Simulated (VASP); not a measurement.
A run of VASP 6.6.1 is set up as follows.

File INCAR:

```
SYSTEM = Sn4O7
PREC = Accurate
ENCUT = 520
EDIFF = 1E-7
ISMEAR = 0
SIGMA = 0.05
LREAL = .False.
LASPH = .True.
NELM = 100
ALGO = Normal
ISIF = 2
LWAVE = .False.
LCHARG = .False.
GGA = CA
NBANDS = 60
NELECT = 96.0
```

File KPOINTS:

```
Automatic mesh
0
Gamma
  6 4 6
  0 0 0
```

Contents of POSCAR:

```
Sn4O7
1.0
    3.9697699592     -3.9697699592      0.0000000000
    3.9697699592      3.9697699592      0.0000000000
   -1.9848849796      1.9848849796      5.0882634188
Sn O
4 7
Direct
    1.0000000000      0.2500000000      0.5000000000
    0.5000000000      0.7500000000      0.5000000000
    0.5000000000      0.5000000000      0.0000000000
    0.0000000000      0.0000000000      0.0000000000
    0.7970126936      0.0000000000      0.5940253873
    0.1873132743      0.2083250000      0.9579765486
    0.7029873064      0.7500000000      0.9059746127
    0.7029873064      0.5000000000      0.4059746127
    0.2029873064      0.0000000000      0.4059746127
    0.7970126936      0.2500000000      0.0940253873
    0.2970126936      0.7500000000      0.0940253873
```

Potentials or basis: VASP PAW LDA potentials, release 64 (Sn_d, O).

Launch:

```sh
$ cat potpaw_LDA.64/Sn_d/POTCAR potpaw_LDA.64/O/POTCAR > POTCAR
$ mpirun -np 1 vasp_std > vasp.out
```

Q: Estimate the largest force.

A: 15.730 eV/Å.

Forces on the atoms (eV/Å):
```
Sn   -3.263   0.062   0.413
Sn    3.026  -0.037  -0.156
Sn   -1.097  -0.120   2.507
Sn  -10.716   0.119   0.543
O    -0.295  -0.017  -0.458
O    15.396   0.013  -3.224
O    -2.172   0.013  -1.241
O     0.098  -0.128   0.502
O    -0.204   0.098   0.826
O    -0.171   0.897   0.097
O    -0.602  -0.899   0.191
```

Caveat: the cell carries a net charge on a neutralising background, which shifts energy and pressure; the cell differs from its parent crystal (atoms taken out, atom 6 moved -0.167 of the way to it and -0.000 Å across, host rigid).

The LDA single point behind this (11 atoms in its input) took 10 min of wall time on one MPI rank of Intel Xeon 6975P-C (Granite Rapids). The machine was shared, so the time is rough.
